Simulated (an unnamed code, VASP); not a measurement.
InGa3As4 in VASP and in the unnamed code

File INCAR:

```
SYSTEM = InGa3As4
PREC = Accurate
ENCUT = 520
EDIFF = 1E-6
ISMEAR = 0
SIGMA = 0.2
LREAL = .FALSE.
LASPH = .TRUE.
NELM = 80
ALGO = Normal
ISIF = 2
LWAVE = .FALSE.
LCHARG = .TRUE.
GGA = PE
LELF = .TRUE.
LVHAR = .TRUE.
NBANDS = 46
```

Contents of KPOINTS:

```
regular mesh
0
G
  6 6 2
  0 0 0
```

POSCAR

```
InGa3As4
1.0
    4.1340901000      0.0000000000      0.0000000000
    0.0000000000      4.1340901000      0.0000000000
    0.0000000000      0.0000000000     11.7605484000
In Ga As
1 3 4
Direct
    0.0000000000      0.0000000000      0.0000000000
    0.5000000000      0.5000000000      0.2590530000
    0.0000000000      0.0000000000      0.5000000000
    0.5000000000      0.5000000000      0.7409470000
    0.5000000000      0.0000000000      0.3795890000
    0.0000000000      0.5000000000      0.6204110000
    0.5000000000      0.0000000000      0.8602910000
    0.0000000000      0.5000000000      0.1397090000
```

Input for the unnamed code:

```yaml
crystal:
  lattice:
    - [4.1340901, 0.0, 0.0]
    - [0.0, 4.1340901, 0.0]
    - [0.0, 0.0, 11.7605484]
  atoms:
    - { symbol: In, position: [0.0, 0.0, 0.0] }
    - { symbol: Ga, position: [0.5, 0.5, 0.259053] }
    - { symbol: Ga, position: [0.0, 0.0, 0.5] }
    - { symbol: Ga, position: [0.5, 0.5, 0.740947] }
    - { symbol: As, position: [0.5, 0.0, 0.379589] }
    - { symbol: As, position: [0.0, 0.5, 0.620411] }
    - { symbol: As, position: [0.5, 0.0, 0.860291] }
    - { symbol: As, position: [0.0, 0.5, 0.139709] }
basis:
  ecutwfc: 420
kpoints:
  mp_grid: { grid: [6, 6, 2] }
hamiltonian:
  xc: pbe
scf:
  occupations: { method: gaussian, width: 0.2 }
  lower_state_search: "off"
output:
  forces: true
  stress: true
  eigenvalues: true
```

Alike in both runs: task single point; functional PBE; k mesh 6 × 6 × 2; occupations gaussian, width 0.2 eV; no spin polarisation.

```csv
,VASP,unnamed code
version,VASP 6.6.1,unnamed code
potentials or method,"VASP PAW PBE potentials, release 64 (In_d, Ga_d, As)","scalar-relativistic, plane waves, PAW"
plane-wave cutoff (eV),520,420
valence electrons in the cell,72,112
```

|  | VASP | unnamed code | unnamed code less VASP |
| --- | --- | --- | --- |
| gap on the k mesh at the Fermi level (eV) | none | none | - |
| pressure (GPa) | 0.2 | 0.1 | -0.14 |
| traceless stress, the component that is largest in VASP (GPa) | -0.09 | -0.09 | +0.001 |

A gap of «none» marks a metal or a gap that the smearing closes. VASP's potentials hold 72 valence electrons a cell and the unnamed code's 112, so a difference there can come from the potentials and not from the codes.

Time and hardware:

|  | VASP | unnamed code |
| --- | --- | --- |
| wall time | not given | 5.7 s |
| run on | 1 core | 4 threads |
| processor | Intel Xeon 6975P-C (Granite Rapids) | Arm Neoverse V2 |
| launch command | `mpirun -np 1 vasp_std > vasp.out` | `dft run input.yaml --threads 4 --pin off --max-ram 8192MiB --backend cpu --events-out ev --progress --plain --runs-dir out` |

Each run was timed once on a host shared with other jobs, which can slow it. A run may also have computed things that aren't shown. The unnamed code was a development build.
